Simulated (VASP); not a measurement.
# TaGe3Pt2 (P-4m2) in VASP: settings compared

TaGe3Pt2 is run at these levels: PBE, r2SCAN; tasks: single point.

Everything below comes from runs of VASP 6.6.1. Logs are shortened: lines on timing, memory, paths and dates and some standing lists are left out, and cuts for length are marked.

## 1. The cell of the first run

Symmetry: P-4m2, No. 115, tetragonal system. The conventional cell has a = 4.450 Å, b = 4.450 Å, c = 6.089 Å, α = 90.00°, β = 90.00°, γ = 90.00°. Ta (site symmetry -4m2) has 4 Pt at 2.63 Å and 6 Ge at 3.04 to 3.15 Å within 3.5 Å. Within 3.5 Å of Ge (site symmetry -4m2) lie 4 Pt at 2.63 Å and 2 Ge at 3.04 Å and 4 Ta at 3.15 Å. Within 3.6 Å of Ge (site symmetry -4m2) lie 4 Pt at 2.76 Å and 2 Ta at 3.04 Å and 4 Ge at 3.15 Å. Ge (site symmetry -4m2) has 4 Pt at 2.76 Å and 6 Ge at 3.04 to 3.15 Å within 3.6 Å. Within 3.5 Å of Pt (site symmetry 2mm) lie 2 Ta at 2.63 Å and 6 Ge at 2.63 to 2.76 Å.

## 2. Single point, PBE (20.10 Å³/atom)

Contents of INCAR:

```
SYSTEM = TaGe3Pt2
ALGO = Normal
EDIFF = 1E-6
ENCUT = 500
GGA = PE
GGA_COMPAT = .FALSE.
ISIF = 2
ISMEAR = 0
LASPH = .TRUE.
LCHARG = .FALSE.
LREAL = .FALSE.
LWAVE = .FALSE.
NBANDS = 46
NELM = 120
PREC = Accurate
SIGMA = 0.1
```

Contents of KPOINTS:

```
k-points
0
G
  8 8 6
  0 0 0
```

Contents of POSCAR:

```
TaGe3Pt2
1.0
    4.4501341754      0.0000000000      0.0000000000
    0.0000000000      4.4501341754      0.0000000000
    0.0000000000      0.0000000000      6.0887032977
Ta Ge Pt
1 3 2
Direct
    0.5000000000      0.5000000000      0.0000000000
    0.0000000000      0.0000000000      0.0000000000
    0.5000000000      0.5000000000      0.5000000000
    0.0000000000      0.0000000000      0.5000000000
    0.5000000000      0.0000000000      0.7689457270
    0.0000000000      0.5000000000      0.2310542730
```

Potentials or basis: VASP PAW PBE potentials, release 64 (Ta_pv, Ge_d, Pt).

The run is started by

```sh
cat potpaw_PBE.64/Ta_pv/POTCAR potpaw_PBE.64/Ge_d/POTCAR potpaw_PBE.64/Pt/POTCAR > POTCAR
mpirun -np 1 vasp_std > vasp.out
```

OUTCAR:

```text
SYSTEM = TaGe3Pt2
   EDIFF = 1E-6
   ENCUT = 500
   GGA = PE
   ISIF = 2
   ISMEAR = 0
   LASPH = .TRUE.
   LREAL = .FALSE.
   NELM = 120
   PREC = Accurate

 ion  position               nearest neighbor table
   1  0.500  0.500  0.000-   5 2.63   6 2.63   5 2.63   6 2.63   3 3.04   3 3.04   2 3.15   2 3.15
                             2 3.15   2 3.15
   2  0.000  0.000  0.000-   5 2.63   6 2.63   6 2.63   5 2.63   1 3.15   1 3.15   1 3.15   1 3.15

   3  0.500  0.500  0.500-   5 2.76   6 2.76   5 2.76   6 2.76   1 3.04   1 3.04
   4  0.000  0.000  0.500-   5 2.76   6 2.76   6 2.76   5 2.76
   5  0.500  0.000  0.769-   1 2.63   2 2.63   1 2.63   2 2.63   3 2.76   3 2.76   4 2.76   4 2.76

   6  0.000  0.500  0.231-   1 2.63   2 2.63   2 2.63   1 2.63   3 2.76   4 2.76   4 2.76   3 2.76

  LATTYP: Found a simple tetragonal cell.
 ALAT       =     4.4501341754
 C/A-ratio  =     1.3682066782

  Lattice vectors:

 A1 = (   4.4501341754,   0.0000000000,   0.0000000000)
 A2 = (   0.0000000000,   4.4501341754,   0.0000000000)
 A3 = (   0.0000000000,   0.0000000000,   6.0887032977)

Analysis of symmetry for initial positions (statically):
=====================================================================
 Subroutine PRICEL returns:
 Original cell was already a primitive cell.

 Routine SETGRP: Setting up the symmetry group for a
 simple tetragonal supercell.

 Subroutine GETGRP returns: Found  8 space group operations
 (whereof  8 operations were pure point group operations)
 out of a pool of 16 trial point group operations.

The static configuration has the point symmetry D_2d.

Analysis of symmetry for dynamics (positions and initial velocities):
=====================================================================
 Subroutine PRICEL returns:
 Original cell was already a primitive cell.

 Routine SETGRP: Setting up the symmetry group for a
 simple tetragonal supercell.

 Subroutine GETGRP returns: Found  8 space group operations
 (whereof  8 operations were pure point group operations)
 out of a pool of 16 trial point group operations.

The dynamic configuration has the point symmetry D_2d.

 Subroutine INISYM returns: Found  8 space group operations
 (whereof  8 operations are pure point group operations),
 and found     1 'primitive' translations

----------------------------------------------------------------------------------------

                                     Primitive cell

  volume of cell :     120.5788

  direct lattice vectors                    reciprocal lattice vectors
     4.450134175  0.000000000  0.000000000     0.224712326  0.000000000  0.000000000
     0.000000000  4.450134175  0.000000000     0.000000000  0.224712326  0.000000000
     0.000000000  0.000000000  6.088703298     0.000000000  0.000000000  0.164238583

  length of vectors
     4.450134175  4.450134175  6.088703298     0.224712326  0.224712326  0.164238583

  position of ions in fractional coordinates (direct lattice)
     0.500000000  0.500000000  0.000000000
     0.000000000  0.000000000  0.000000000
     0.500000000  0.500000000  0.500000000
     0.000000000  0.000000000  0.500000000
     0.500000000  0.000000000  0.768945727
     0.000000000  0.500000000  0.231054273

  ion indices of the primitive-cell ions
   primitive index   ion index
                 1           1
                 2           2
                 3           3
                 4           4
                 5           5
                 6           6

----------------------------------------------------------------------------------------

 KPOINTS: k-points

Automatic generation of k-mesh.
 Grid dimensions read from file:
 generate k-points for:    8    8    6

 Generating k-lattice:

  Cartesian coordinates                     Fractional coordinates (reciprocal lattice)
     0.028089041  0.000000000  0.000000000     0.125000000  0.000000000  0.000000000
     0.000000000  0.028089041  0.000000000     0.000000000  0.125000000  0.000000000
     0.000000000  0.000000000  0.027373097     0.000000000  0.000000000  0.166666667

  Length of vectors
     0.028089041  0.028089041  0.027373097

  Shift w.r.t. Gamma in fractional coordinates (k-lattice)
     0.000000000  0.000000000  0.000000000

 Subroutine IBZKPT returns following result:
 ===========================================

 Found     60 irreducible k-points:

 Following reciprocal coordinates:
            Coordinates               Weight
  0.000000  0.000000  0.000000      1.000000
  0.125000  0.000000  0.000000      4.000000
  0.250000  0.000000  0.000000      4.000000
  0.375000  0.000000  0.000000      4.000000
  0.500000  0.000000  0.000000      2.000000
  0.125000  0.125000  0.000000      4.000000
[... 16 lines left out ...]
  0.375000  0.125000  0.166667     16.000000
  0.500000  0.125000  0.166667      8.000000
 [... further k-points ...]
   k-points           NKPTS =     60   k-points in BZ     NKDIM =     60   number of bands    NBANDS=     46
   number of dos      NEDOS =    301   number of ions     NIONS =      6
   total plane-waves  NPLWV =  49152
   dimension x,y,z NGX =    32 NGY =   32 NGZ =   48
   dimension x,y,z NGXF=    64 NGYF=   64 NGZF=   96
   ions per type =               1   3   2
   NGX,Y,Z   is equivalent  to a cutoff of  11.95, 11.95, 13.11 a.u.
   NGXF,Y,Z  is equivalent  to a cutoff of  23.91, 23.91, 26.21 a.u.
 SYSTEM =  TaGe3Pt2
   PREC   = accura    normal or accurate (medium, high low for compatibility)
   ISTART =      0    job   : 0-new  1-cont  2-samecut
   ICHARG =      2    charge: 1-file 2-atom 10-const
   ISPIN  =      1    spin polarized calculation?
   LNONCOLLINEAR =      F non collinear calculations
   LSORBIT =      F    spin-orbit coupling
   LASPH  =      T    aspherical Exc in radial PAW
   ENCUT  =  500.0 eV  36.75 Ry    6.06 a.u.   8.11  8.11 11.10*2*pi/ulx,y,z
   NELM   =    120;   NELMIN=  2; NELMDL= -5     # of ELM steps
   EDIFF  = 0.1E-05   stopping-criterion for ELM
   LREAL  =      F    real-space projection
   EDIFFG = 0.1E-04   stopping-criterion for IOM
   NSW    =      0    number of steps for IOM
   IBRION =     -1    ionic relax: 0-MD 1-quasi-New 2-CG
   NFREE  =      0    steps in history (QN), initial steepest desc. (CG)
   ISIF   =      2    stress and relaxation
   ISYM   =      2    0-nonsym 1-usesym 2-fastsym
   POTIM  = 0.5000    time-step for ionic-motion
   TEBEG  =    0.0;   TEEND  =   0.0 temperature during run
   PSTRESS=    0.0 pullay stress
   NELECT =      73.0000    total number of electrons
   NUPDOWN=      -1.0000    fix difference up-down
   EMIN   =  10.00;   EMAX   =-10.00  energy-range for DOS
   EFERMI =   0.00;   METHOD = LEGACY
   ISMEAR =     0;   SIGMA  =   0.10  broadening in eV -4-tet -1-fermi 0-gaus
   EFERMI_NEDOS =   21; number of points for ismear=-14 and -15
   IALGO  =     38    algorithm
   IMIX   =      4    mixing-type and parameters
     AMIX     =   0.40;   BMIX     =  1.00
     AMIX_MAG =   1.60;   BMIX_MAG =  1.00
  volume/ion in A,a.u.               =      20.10       135.62
  Fermi-wavevector in a.u.,A,eV,Ry     =   1.384922  2.617124 26.096112  1.918010
  Thomas-Fermi vector in A             =   2.509381
   LORBIT       =      0    0 simple, 1 ext, 2 COOP (PROOUT), +10 PAW based schemes
   GGA     = PE    functional components
   LHFCALC =     F    Hartree Fock is set to
   AEXX    =    0.0000 exact exchange contribution
   IVDW    =     0    specifies the selected vdW correction
   LEPSILON=     F    determine dielectric tensor
   LRPA    =     F    only Hartree local field effects (RPA)
 non-spin polarized calculation
 Gauss-broadening in eV      SIGMA  =   0.10
  energy-cutoff  :      500.00
  volume of cell :      120.58
 maximum number of plane-waves:      3088
   NGX = 17   NGY = 17   NGZ = 23

 number of electron      73.0000083 magnetization

 Free energy of the ion-electron system (eV)
  ---------------------------------------------------
  ext. energy  EPLUGINS =         0.00000000
  ---------------------------------------------------
  free energy    TOTEN  =       -39.58482227 eV

  energy without entropy =      -39.57660103  energy(sigma->0) =      -39.58071165

 E-fermi :   6.6082     XC(G=0): -11.2047

 val. band max:        6.6009663425   @ k =   0.2500   0.2500   0.3333
 cond. band min:       6.6627830663   @ k =   0.5000   0.2500   0.0000
 fundamental gap:      0.0618167239
 Fermi energy:         6.6082320597

 k-point     1 :       0.0000    0.0000    0.0000
  band No.  band energies     occupation
      1     -28.7850      2.00000
      2     -28.7850      2.00000
      3     -28.7277      2.00000
      4     -18.2345      2.00000
      5     -18.2103      2.00000
      6     -18.2103      2.00000
[... 38 lines left out ...]
     45      11.0866      0.00000
     46      11.0867      0.00000

 k-point     2 :       0.1250    0.0000    0.0000
  band No.  band energies     occupation
      1     -28.7862      2.00000
      2     -28.7850      2.00000
      3     -28.7270      2.00000
      4     -18.2343      2.00000
      5     -18.2108      2.00000
      6     -18.2103      2.00000
[... 38 lines left out ...]
     45      10.8091      0.00000
     46      10.8106      0.00000

 k-point     3 :       0.2500    0.0000    0.0000
  band No.  band energies     occupation
      1     -28.7890      2.00000
      2     -28.7850      2.00000
      3     -28.7254      2.00000
      4     -18.2339      2.00000
      5     -18.2118      2.00000
      6     -18.2104      2.00000
[... 38 lines left out ...]
     45      10.6114      0.00000
     46      11.4025      0.00000

 k-point     4 :       0.3750    0.0000    0.0000
  band No.  band energies     occupation
      1     -28.7917      2.00000
      2     -28.7850      2.00000
      3     -28.7239      2.00000
      4     -18.2335      2.00000
      5     -18.2129      2.00000
      6     -18.2104      2.00000
[... 920 lines left out ...]
     45      11.1037      0.00000
     46      11.4998      0.00000

 k-point    23 :       0.3750    0.1250    0.1667
  band No.  band energies     occupation
      1     -28.7916      2.00000
      2     -28.7861      2.00000
      3     -28.7234      2.00000
      4     -18.2304      2.00000
      5     -18.2124      2.00000
      6     -18.2105      2.00000
[... 38 lines left out ...]
     45      11.2547      0.00000
     46      11.7218      0.00000

 k-point    24 :       0.5000    0.1250    0.1667
  band No.  band energies     occupation
      1     -28.7927      2.00000
      2     -28.7861      2.00000
      3     -28.7227      2.00000
      4     -18.2302      2.00000
      5     -18.2128      2.00000
      6     -18.2105      2.00000
[... 38 lines left out ...]
     45      11.3932      0.00000
     46      11.6284      0.00000

 [... further k-points ...]

------------------------ aborting loop because EDIFF is reached ----------------------------------------

  FORCE on cell =-STRESS in cart. coord.  units (eV):
  Direction    XX          YY          ZZ          XY          YZ          ZX
  --------------------------------------------------------------------------------------
  -------------------------------------------------------------------------------------
  Total       -5.2370825     -5.2370825     -5.2159928      0.0000000     -0.0000000      0.0000000
  in kB      -69.5871387    -69.5871387    -69.3069104      0.0000000     -0.0000000      0.0000000
  external PRESSURE =     -69.4937292 kB  Pullay stress =       0.0000000 kB

 VOLUME and BASIS-vectors are now :
 -----------------------------------------------------------------------------
  energy-cutoff  :      500.00
  volume of cell :      120.58
      direct lattice vectors                 reciprocal lattice vectors
     4.450134175  0.000000000  0.000000000     0.224712326  0.000000000  0.000000000
     0.000000000  4.450134175  0.000000000     0.000000000  0.224712326  0.000000000
     0.000000000  0.000000000  6.088703298     0.000000000  0.000000000  0.164238583

 POSITION                                       TOTAL-FORCE (eV/Angst)
 -----------------------------------------------------------------------------------
      2.22507      2.22507      0.00000         0.000000     -0.000000      0.000000
      0.00000      0.00000      0.00000         0.000000      0.000000      0.000000
      2.22507      2.22507      3.04435        -0.000000      0.000000      0.000000
      0.00000      0.00000      3.04435         0.000000      0.000000      0.000000
      2.22507      0.00000      4.68188         0.000000      0.000000      0.005171
      0.00000      2.22507      1.40682         0.000000      0.000000     -0.005171
 -----------------------------------------------------------------------------------
    total drift:                                0.000000      0.000000     -0.000000

  FREE ENERGIE OF THE ION-ELECTRON SYSTEM (eV)
  ---------------------------------------------------
  free  energy   TOTEN  =       -39.5848222652 eV

  energy  without entropy=      -39.5766010271  energy(sigma->0) =      -39.58071165
```

Run time: 5 min. Hardware: 1 thread of Oxide Virtual Turin-like, shared host; peak memory 0.37 GiB.

What came out:

- Free energy: -39.5848 eV
- Pressure: -6.9 GPa
- Largest force: 0.005 eV/Å
- Band gap on the k mesh: zero (an odd number of electrons rules out a gap without spin polarisation)

Forces in eV/Å, atoms in the order of the input:
```
Ta   0.000  0.000  0.000
Ge   0.000  0.000  0.000
Ge   0.000  0.000  0.000
Ge   0.000  0.000  0.000
Pt   0.000  0.000  0.005
Pt   0.000  0.000 -0.005
```

Caveat: the cell stands under tension; spin-orbit coupling is left out, which moves the levels of the heavy elements; an odd number of electrons without spin polarisation forces a metal; a magnetic or distorted state may lie lower.

## 3. Single point, PBE (20.85 Å³/atom)

This run uses another cell than the first one, of 20.85 Å³/atom.

Contents of INCAR:

```
SYSTEM = TaGe3Pt2
PREC = Accurate
ENCUT = 500
EDIFF = 1E-6
ISMEAR = 0
SIGMA = 0.1
LREAL = .FALSE.
LASPH = .TRUE.
NELM = 120
ALGO = Normal
ISIF = 2
LWAVE = .FALSE.
LCHARG = .FALSE.
GGA = PE
NBANDS = 46
GGA_COMPAT = .FALSE.
```

Contents of KPOINTS:

```
regular mesh
0
G
  8 8 6
  0 0 0
```

Contents of POSCAR:

```
TaGe3Pt2
1.0
    4.5038714632      0.0000000000      0.0000000000
    0.0000000000      4.5038714632      0.0000000000
    0.0000000000      0.0000000000      6.1685894556
Ta Ge Pt
1 3 2
Direct
    0.5000000000      0.5000000000      0.0000000000
    0.0000000000      0.0000000000      0.0000000000
    0.5000000000      0.5000000000      0.5000000000
    0.0000000000      0.0000000000      0.5000000000
    0.5000000000      0.0000000000      0.7723895331
    0.0000000000      0.5000000000      0.2276104669
```

Potentials or basis: VASP PAW PBE potentials, release 64 (Ta_pv, Ge_d, Pt).

The run is started by

```sh
cat potpaw_PBE.64/Ta_pv/POTCAR potpaw_PBE.64/Ge_d/POTCAR potpaw_PBE.64/Pt/POTCAR > POTCAR
mpirun -np 1 vasp_std > vasp.out
```

OUTCAR:

```text
SYSTEM = TaGe3Pt2
   PREC = Accurate
   ENCUT = 500
   EDIFF = 1E-6
   ISMEAR = 0
   LREAL = .FALSE.
   LASPH = .TRUE.
   NELM = 120
   ISIF = 2
   GGA = PE

 ion  position               nearest neighbor table
   1  0.500  0.500  0.000-   5 2.65   6 2.65   5 2.65   6 2.65   3 3.08   3 3.08   2 3.18   2 3.18
                             2 3.18   2 3.18
   2  0.000  0.000  0.000-   5 2.65   6 2.65   6 2.65   5 2.65   1 3.18   1 3.18   1 3.18   1 3.18

   3  0.500  0.500  0.500-   5 2.81   6 2.81   5 2.81   6 2.81   1 3.08   1 3.08
   4  0.000  0.000  0.500-   5 2.81   6 2.81   6 2.81   5 2.81
   5  0.500  0.000  0.772-   1 2.65   2 2.65   1 2.65   2 2.65   3 2.81   3 2.81   4 2.81   4 2.81

   6  0.000  0.500  0.228-   1 2.65   2 2.65   2 2.65   1 2.65   3 2.81   4 2.81   4 2.81   3 2.81

  LATTYP: Found a simple tetragonal cell.
 ALAT       =     4.5038714632
 C/A-ratio  =     1.3696193388

  Lattice vectors:

 A1 = (   4.5038714632,   0.0000000000,   0.0000000000)
 A2 = (   0.0000000000,   4.5038714632,   0.0000000000)
 A3 = (   0.0000000000,   0.0000000000,   6.1685894556)

Analysis of symmetry for initial positions (statically):
=====================================================================
 Subroutine PRICEL returns:
[... 186 lines left out ...]

 k-point     1 :       0.0000    0.0000    0.0000
  band No.  band energies     occupation
      1     -29.2435      2.00000
      2     -29.2435      2.00000
      3     -29.1886      2.00000
      4     -18.6300      2.00000
      5     -18.6071      2.00000
      6     -18.6071      2.00000
[... 1165 lines left out ...]
     45      10.8084      0.00000
     46      11.0282      0.00000

 [... further k-points ...]

------------------------ aborting loop because EDIFF is reached ----------------------------------------

  FORCE on cell =-STRESS in cart. coord.  units (eV):
  Direction    XX          YY          ZZ          XY          YZ          ZX
  --------------------------------------------------------------------------------------
  -------------------------------------------------------------------------------------
  Total       -8.0212871     -8.0212871     -8.0015584      0.0000000      0.0000000      0.0000000
  in kB     -102.7062332   -102.7062332   -102.4536230      0.0000000      0.0000000      0.0000000
  external PRESSURE =    -102.6220298 kB  Pullay stress =       0.0000000 kB

 VOLUME and BASIS-vectors are now :
 -----------------------------------------------------------------------------
  energy-cutoff  :      500.00
  volume of cell :      125.13
      direct lattice vectors                 reciprocal lattice vectors
     4.503871463  0.000000000  0.000000000     0.222031203  0.000000000  0.000000000
     0.000000000  4.503871463  0.000000000     0.000000000  0.222031203  0.000000000
     0.000000000  0.000000000  6.168589456     0.000000000  0.000000000  0.162111615

 POSITION                                       TOTAL-FORCE (eV/Angst)
 -----------------------------------------------------------------------------------
      2.25194      2.25194      0.00000        -0.000000      0.000000      0.000000
      0.00000      0.00000      0.00000        -0.000000     -0.000000      0.000000
      2.25194      2.25194      3.08429         0.000000     -0.000000      0.000000
      0.00000      0.00000      3.08429        -0.000000     -0.000000      0.000000
      2.25194      0.00000      4.76455        -0.000000     -0.000000      0.006813
      0.00000      2.25194      1.40404        -0.000000     -0.000000     -0.006813
 -----------------------------------------------------------------------------------
    total drift:                                0.000000      0.000000      0.000000

  FREE ENERGIE OF THE ION-ELECTRON SYSTEM (eV)
  ---------------------------------------------------
  free  energy   TOTEN  =       -39.3411693349 eV

  energy  without entropy=      -39.3318241060  energy(sigma->0) =      -39.33649672
```

stdout:

```text
POSCAR found type information on POSCAR TaGePt
 POSCAR found :  3 types and       6 ions
 scaLAPACK will be used
 LDA part: xc-table for (Slater+PW92), standard interpolation
 POSCAR, INCAR and KPOINTS ok, starting setup
 FFT: planning ... GRIDC
 FFT: planning ... GRID_SOFT
 FFT: planning ... GRID
 WAVECAR not read
 entering main loop
```

Run time: 7.6 min. Hardware: 1 thread of Oxide Virtual Turin-like, shared host; peak memory 0.4 GiB.

Results:

- Free energy: -39.3412 eV
- Pressure: -10.3 GPa
- Largest force: 0.007 eV/Å
- Band gap on the k mesh: zero (an odd number of electrons rules out a gap without spin polarisation)

Forces in eV/Å, atoms in the order of the input:
```
Ta   0.000  0.000  0.000
Ge   0.000  0.000  0.000
Ge   0.000  0.000  0.000
Ge   0.000  0.000  0.000
Pt   0.000  0.000  0.007
Pt   0.000  0.000 -0.007
```

Caveat: the cell stands under tension; spin-orbit coupling is left out, which moves the levels of the heavy elements; an odd number of electrons without spin polarisation forces a metal; a magnetic or distorted state may lie lower.

(Part 1 of 2 ends here.)

The gap in the log of VASP goes by the Fermi energy; the results here count the filled bands.